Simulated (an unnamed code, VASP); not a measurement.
## Ta2N in VASP and in the unnamed code

```
CELL_PARAMETERS angstrom
3.07086 0.00000 0.00000
-1.53543 2.65944 0.00000
0.00000 0.00000 22.21404
ATOMIC_POSITIONS crystal
Ta 0.33333 0.66667 0.30868
Ta 0.66667 0.33333 0.20257
Ta 0.00000 0.00000 0.58810
Ta 0.33333 0.66667 0.48199
N 0.00000 0.00000 0.25563
N 0.66667 0.33333 0.53505
```

Alike in both runs: task single point; functional PBE; dispersion D3(BJ); k mesh 12 × 12 × 1; occupations gaussian, width 0.1 eV; no spin polarisation.

|  | VASP | unnamed code |
| --- | --- | --- |
| version | VASP 6.6.1 | unnamed code |
| potentials or method | VASP PAW PBE potentials, release 64 (Ta_pv, N) | scalar-relativistic, plane waves, PAW |
| plane-wave cutoff (eV) | 520 | 420 |
| valence electrons in the cell | 54 | 62 |

```csv
,VASP,unnamed code,unnamed code less VASP
gap on the k mesh at the Fermi level (eV),none,none,-
rms of the force components (eV/Å),0.314,0.296,-0.0173
"work function, face that differs most (eV)",4.80,4.80,+0.002
```

A gap of «none» marks a metal or a gap that the smearing closes. VASP's potentials hold 54 valence electrons a cell and the unnamed code's 62, so a difference there can come from the potentials and not from the codes.

Neither program's run includes spin-orbit coupling.

How long it took:

|  | VASP | unnamed code |
| --- | --- | --- |
| wall time | not given | 12 s |
| run on | 1 core | 1 thread |
| processor | Intel Xeon 8259CL | Arm Neoverse V2 |
| launch command | `mpirun -np 1 vasp_std > vasp.out` | `dft run input.yaml --threads 1 --pin off --max-ram 3072MiB --backend cpu --events-out ev --progress --plain --runs-dir out` |

Each time is that of a single run on a shared host, so it is rough. A time includes anything else that the run computed. The unnamed code was a development build.
